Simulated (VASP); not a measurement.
Here is a VASP 6.6.1 calculation.

INCAR

```
PREC = Accurate
ENCUT = 520
EDIFF = 1E-8
ISMEAR = -1
SIGMA = 0.03
LREAL = F
LASPH = T
NELM = 120
ALGO = Normal
ISIF = 2
LWAVE = F
LCHARG = F
GGA = PE
LEFG = T
NBANDS = 8
GGA_COMPAT = F
```

File KPOINTS:

```
Automatic mesh
0
Gamma
  16 16 16
```

File POSCAR:

```
C
1.0
   -1.1840853010      1.1840853010      1.1840853010
    1.1840853010     -1.1840853010      1.1840853010
    1.1840853010      1.1840853010     -1.1840853010
C
1
Direct
    0.0000000000      0.0000000000      0.0000000000
```

Potentials or basis: VASP PAW PBE potentials, release 64 (C).

Launch:

```console
$ cat potpaw_PBE.64/C/POTCAR > POTCAR
$ mpirun -np 1 vasp_std > vasp.out
```

(1) What does it give for the pressure?

(2) Estimate the band gap on the k mesh.

## Answers

(1) 0.1 GPa.

(2) zero (bands 2 and 3 overlap by 14.05 eV).

The VASP run behind this took 6.9 s on one MPI rank of Intel Xeon 8259CL. The host was shared, so the time is rough.
